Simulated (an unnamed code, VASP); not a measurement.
CuW: VASP beside the unnamed code

```xyz
4
Lattice="3.8291 0.0000 0.0000 -1.9146 3.3161 0.0000 0.0000 0.0000 5.1846" Properties=species:S:1:pos:R:3 pbc="T T T"
Cu    0.0000    2.2108    1.2962
Cu    1.9146    1.1054    3.8885
W     0.0000    0.0000    0.0000
W     0.0000    0.0000    2.5923
```

Alike in both runs: functional PBE; k mesh 12 × 12 × 8; occupations gaussian, width 0.1 eV; no spin polarisation.

The unnamed code relaxed the structure, and its values are those at the end. VASP's run is a single point on that final structure, the one shown.

```csv
,VASP,unnamed code
version,VASP 6.6.1,unnamed code
potentials or method,"VASP PAW PBE potentials, release 64 (Cu, W_sv)","scalar-relativistic, plane waves, PAW"
plane-wave cutoff (eV),520,420
valence electrons in the cell,50,66
```

```tsv
	VASP	unnamed code	unnamed code less VASP
gap on the k mesh at the Fermi level (eV)	none	none	-
pressure (GPa)	0.9	0.0	-0.94
```

A gap of «none» marks a metal or a gap that the smearing closes. VASP's potentials hold 50 valence electrons a cell and the unnamed code's 66, so a difference there can come from the potentials and not from the codes.

Neither program's run includes spin-orbit coupling.

Cost of the runs:

- unnamed code: 136 s of wall time on 1 thread of an Intel Xeon Platinum 8259CL (Skylake/Cascade Lake), started by `dft run input.yaml --threads 1 --pin off --max-ram 2560MiB --backend cpu --events-out ev --progress --plain --runs-dir out`.

Each run was timed once on a host shared with other jobs, which can slow it. The unnamed code's time covers its whole relaxation, of 11 steps. The unnamed code was a development build. These times show the scale of the cost.
